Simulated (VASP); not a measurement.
Runs of VASP 6.6.1 on TaN. The structure is that of space group Cmc2_1 (No. 36), or close to it. The cells are those of the table. 

```tsv
cell	gap on the mesh (eV)	pressure (GPa)	largest force (eV/Å)
a = 2.443, b = 3.178, c = 7.018 Å, angles 90.0, 90.0, 112.6°, 4 atoms	none	(b)	2.68
a = 2.797, b = 3.159, c = 6.560 Å, angles 90.0, 90.0, 116.3°, 4 atoms	none	2.8	1.77
a = 3.388, b = 2.710, c = 7.018 Å, angles 90.0, 90.0, 128.7°, 4 atoms	none	21.7	3.77
a = 2.916, b = 3.277, c = 6.103 Å, angles 90.0, 90.0, 116.4°, 4 atoms	none	4.7	1.06
a = 3.507, b = 3.159, c = 5.645 Å, angles 90.0, 90.0, 123.7°, 4 atoms	none	16.8	3.58
a = 3.270, b = 2.923, c = 6.560 Å, angles 90.0, 90.0, 124.0°, 4 atoms	none	2.6	1.98
a = 3.034, b = 3.395, c = 5.645 Å, angles 90.0, 90.0, 116.5°, 4 atoms	none	(a)	3.45
a = 3.388, b = 3.041, c = 6.103 Å, angles 90.0, 90.0, 123.9°, 4 atoms	none	4.6	1.40
```

Alike in all rows: task single point; level PBE; potentials or basis VASP PAW PBE potentials, release 64 (Ta_pv, N); no spin polarisation; k mesh 15 × 15 × 8; cutoff (eV) 520; smearing gaussian 0.15 eV.

Q: Estimate the missing entries.

A: (a) 16.7; (b) 24.9.

Caveats: spin-orbit coupling is left out, which moves the levels of the heavy elements; forces of over 1 eV/Å act on the atoms, so gaps and moduli don't describe the material at rest; the stress differs along the axes, from -30 to 109 GPa (at least some runs); the stress differs along the axes, from -26 to 40 GPa (at least some runs); the stress differs along the axes, from -23 to 77 GPa (at least some runs); the stress differs along the axes, from -13 to 25 GPa (at least some runs); the stress differs along the axes, from -17 to 52 GPa (at least some runs).

A k mesh can miss the band edges, and the runs leave out spin-orbit coupling on Ta.

A gap of «none» marks levels without a gap at the run's occupations.

Timing: 8 timed runs behind this (PBE single point; inputs of 4 atoms) took 2.2 to 11 min of wall time each (median 7.6 min), on one MPI rank of Intel Xeon 6975P-C (Granite Rapids) or virtual AMD Turin. Launch command: `mpirun -np 1 vasp_std > vasp.out`. The hosts were shared with other jobs.
